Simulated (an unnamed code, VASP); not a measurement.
## One calculation of Y, two programs

File INCAR:

```
  ALGO = Normal
  EDIFF = 1E-8
  ENCUT = 520
  ISIF = 2
  ISMEAR = -1
  LASPH = T
  LCHARG = F
  LEFG = T
  LREAL = F
  LWAVE = F
  NBANDS = 12
  NELM = 80
  PREC = Accurate
  SIGMA = 0.05
```

KPOINTS

```
k-points
0
Gamma
  13 13 13
```

POSCAR

```
Y
1.0
   -0.0497000000      2.4601500000      2.4601500000
    2.4601500000     -0.0497000000      2.4601500000
    2.4601500000      2.4601500000     -0.0497000000
Y
1
Direct
    0.0000000000      0.0000000000      0.0000000000
```

Input for the unnamed code:

```yaml
crystal:
  lattice:
    - [-0.0497, 2.46015, 2.46015]
    - [2.46015, -0.0497, 2.46015]
    - [2.46015, 2.46015, -0.0497]
  atoms:
    - { symbol: "Y", position: [0.0, 0.0, 0.0] }
kpoints:
  mp_grid: { grid: [13, 13, 13] }
scf:
  occupations: { method: fermi_dirac, width: 0.05 }
hamiltonian:
  xc: lda
  pseudopotentials: { kind: all_electron, datasets: crystal }
output:
  forces: true
  stress: true
  eigenvalues: true
  efg: { contact_densities: true }
```

Change from the starting cell: equal xy, yz and zx shear strains of -2 %, crystal datasets.

Alike in both runs: task electric field gradients; functional LDA; k mesh 13 × 13 × 13; occupations fermi-dirac, width 0.05 eV; no spin polarisation.

```csv
,VASP,unnamed code
version,VASP 6.6.1,unnamed code
potentials or method,"VASP PAW LDA potentials, release 64 (Y_sv), cutoff 520 eV","all-electron PAW with datasets made for the crystal, scalar-relativistic"
```

```tsv
	VASP	unnamed code	unnamed code less VASP
pressure (GPa)	-1.8	-1.7	+0.12
traceless stress, the component that is largest in VASP (GPa)	0.66	0.66	0.000
size of Vzz on the site where it differs most (V/Å²)	13.6	14.0	+0.36
```

LDA's correlation is that of Perdew and Zunger in VASP and of Perdew and Wang (1992) in the unnamed code. The unnamed code ran all-electron here, and VASP with PAW potentials.

Time and hardware:

- unnamed code: 8.5 s of wall time on 1 thread of an Arm Neoverse V2, started by `dft run input.yaml --threads 1 --pin off --max-ram 3072MiB --backend cpu --events-out ev --progress --plain --runs-dir out`.

Each run was timed once on a host shared with other jobs, which can slow it. A run may also have computed things that aren't shown. The unnamed code was a development build. These times show the scale of the cost.
